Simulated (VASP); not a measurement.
Set up this calculation in VASP 6.6.1, as the native input.

| Item | Value |
| --- | --- |
| Task | relaxation of shape and atoms at fixed volume |
| Functional | PBEsol |
| Potentials or basis | VASP PAW PBE potentials, release 64 (Al, Ra_sv, Ge_d) |
| Cutoff | 600 eV |
| k mesh | 8 × 8 × 6 |
| Occupations | gaussian, width 0.05 eV |
| Spin | no spin polarisation |
| Dipole correction | no |
| Further INCAR settings | ALGO = Normal; EDIFF = 1e-06; IBRION = 2; EDIFFG = -0.01; NSW = 60; ISIF = 4 |

The structure of RaAlGe lies in POSCAR:

```
RaAlGe
1.0
    4.3518067191      0.0000000000      0.0000000000
   -2.1759033595      3.7687751711      0.0000000000
    0.0000000000      0.0000000000      5.3355588710
Al Ra Ge
1 1 1
Direct
    0.6666666667      0.3333333333      0.5000000000
    0.0000000000      0.0000000000      0.0000000000
    0.3333333333      0.6666666667      0.5000000000
```

These files were run (other wordings do the same):

INCAR

```
SYSTEM = RaAlGe
PREC = Accurate ; ENCUT = 600
EDIFF = 1E-6 ; ISMEAR = 0
SIGMA = 0.05 ; LREAL = .FALSE.
LASPH = .TRUE. ; NELM = 100
ALGO = Normal ; ISIF = 4
LWAVE = .FALSE. ; LCHARG = .FALSE.
GGA = PS ; IBRION = 2
NSW = 60 ; EDIFFG = -0.01
```

KPOINTS

```
Automatic mesh
0
G
  8 8 6
  0 0 0
```

Potentials or basis: VASP PAW PBE potentials, release 64 (Al, Ra_sv, Ge_d).

Command:

```sh
$ cat potpaw_PBE.64/Al/POTCAR potpaw_PBE.64/Ra_sv/POTCAR potpaw_PBE.64/Ge_d/POTCAR > POTCAR
$ mpirun -np 1 vasp_std > vasp.out
```

Results of the run:

```json
{
  "Energy gained by relaxing": "0.1 meV/atom",
  "Ionic steps": "3",
  "Pressure after relaxing": "0.1 GPa",
  "Band gap on the k mesh": "zero (an odd number of electrons rules out a gap without spin polarisation)"
}
```

Caveat: the PAW data sets were made with another functional, which shifts forces and pressure a little; spin-orbit coupling is left out, which moves the levels of the heavy elements.

Wall time 2.1 min on 1 thread of Intel(R) Xeon(R) Platinum 8488C (Sapphire Rapids) (shared host), peak memory 0.32 GiB.
